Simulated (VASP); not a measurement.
Crystal: MgSe.

```xyz
2
Lattice="0.0000 2.7363 2.7363 2.7363 0.0000 2.7363 2.7363 2.7363 0.0000" Properties=species:S:1:pos:R:3 pbc="T T T"
Mg    0.0000    0.0000    0.0000
Se    2.7363    2.7363    2.7363
```

Base run:

```yaml
Program: VASP 6.6.1
Functional: PBE
Potentials_or_basis: VASP PAW PBE potentials, release 64 (Mg, Se)
Cutoff: 600 eV
k_mesh: 6 × 6 × 6
Occupations: gaussian, width 0.01 eV
Spin: no spin polarisation
```

Its results: band gap on the k mesh 1.78 eV (least direct gap 2.52 eV); pressure 1.1 GPa.

After a change of settings the same cell gave: band gap on the k mesh 2.47 eV; pressure 2.7 GPa. Which change was it?
A. functional from PBE to PBE-based global hybrid with 20 % exact exchange; cutoff from 600 eV to 520 eV; k mesh from 6 × 6 × 6 to 4 × 4 × 4
B. occupations from gaussian, width 0.01 eV to fermi-dirac, width 0.001 eV
C. k mesh from 6 × 6 × 6 to 3 × 3 × 3
D. k mesh from 6 × 6 × 6 to 4 × 4 × 4

C.

Caveats: some runs use coarse meshes; an odd mesh through Γ misses points on the zone boundary, where band edges can lie (at least some runs).

Cost: 8 timed runs behind this (inputs of 2 atoms) took 5.6 s to 2.1 min of wall time each (median 8 s), on one MPI rank of Intel Xeon Platinum 8259CL (Skylake/Cascade Lake). Launch command: `mpirun -np 1 vasp_std > vasp.out`. The hosts were shared with other jobs, which can slow a run.
